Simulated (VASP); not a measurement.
Write the native input for VASP 6.6.1 that does the following.

```
Task                   : single point
Functional             : r2SCAN
Potentials or basis    : VASP PAW PBE potentials, release 64 (Sc_sv, Al)
Cutoff                 : 520 eV
k mesh                 : 12 × 12 × 6
Occupations            : methfessel-paxton, width 0.2 eV
Spin                   : no spin polarisation
Dipole correction      : no
Further INCAR settings : ALGO = Normal; EDIFF = 1e-06; NBANDS = 34
```

Sc2Al:

```
Sc Al
1.0
     4.89261    0.00000    0.00000
    -2.44631    4.23713    0.00000
     0.00000    0.00000    6.16142
Sc Al
4 2
Cartesian
  0.0000 0.0000 0.0000
  0.0000 0.0000 3.0807
  0.0000 2.8248 4.6211
  2.4463 1.4124 1.5404
  0.0000 2.8248 1.5404
  2.4463 1.4124 4.6211
```

These files were run (other wordings do the same):

POSCAR

```
Sc2Al
1.0
    4.8926114005      0.0000000000      0.0000000000
   -2.4463057002      4.2371257637      0.0000000000
    0.0000000000      0.0000000000      6.1614205700
Sc Al
4 2
Direct
    0.0000000000      0.0000000000      0.0000000000
    0.0000000000      0.0000000000      0.5000000000
    0.3333333333      0.6666666667      0.7500000000
    0.6666666667      0.3333333333      0.2500000000
    0.3333333333      0.6666666667      0.2500000000
    0.6666666667      0.3333333333      0.7500000000
```

INCAR.step1

```
ALGO = Normal
EDIFF = 1E-4
ENCUT = 520
GGA = PE
ISMEAR = 1
LASPH = True
LCHARG = False
LREAL = False
LWAVE = True
NBANDS = 34
NELM = 80
PREC = Accurate
SIGMA = 0.2
```

INCAR.step2

```
ALGO = Normal
EDIFF = 1E-6
ENCUT = 520
ISIF = 2
ISMEAR = 1
ISTART = 1
LASPH = True
LCHARG = False
LMIXTAU = True
LREAL = False
LWAVE = False
METAGGA = R2SCAN
NBANDS = 34
NELM = 80
PREC = Accurate
SIGMA = 0.2
```

KPOINTS

```
k-points
0
Gamma
  12 12 6
```

Potentials or basis: VASP PAW PBE potentials, release 64 (Sc_sv, Al).

Command:

```sh
$ cat potpaw_PBE.64/Sc_sv/POTCAR potpaw_PBE.64/Al/POTCAR > POTCAR
$ cp INCAR.step1 INCAR
$ mpirun -np 1 vasp_std > vasp.out
$ cp INCAR.step2 INCAR
$ mpirun -np 1 vasp_std > vasp.out
```

Results of the run:

```yaml
Pressure: 0.1 GPa
Band_gap_on_the_k_mesh: zero (bands 25 and 26 overlap by 0.73 eV)
```

Caveat: the PAW data sets were made with another functional, which shifts forces and pressure a little.

It took 11 min on 1 thread of Intel(R) Xeon(R) Platinum 8488C (Sapphire Rapids), on a shared host, peak memory 0.42 GiB.
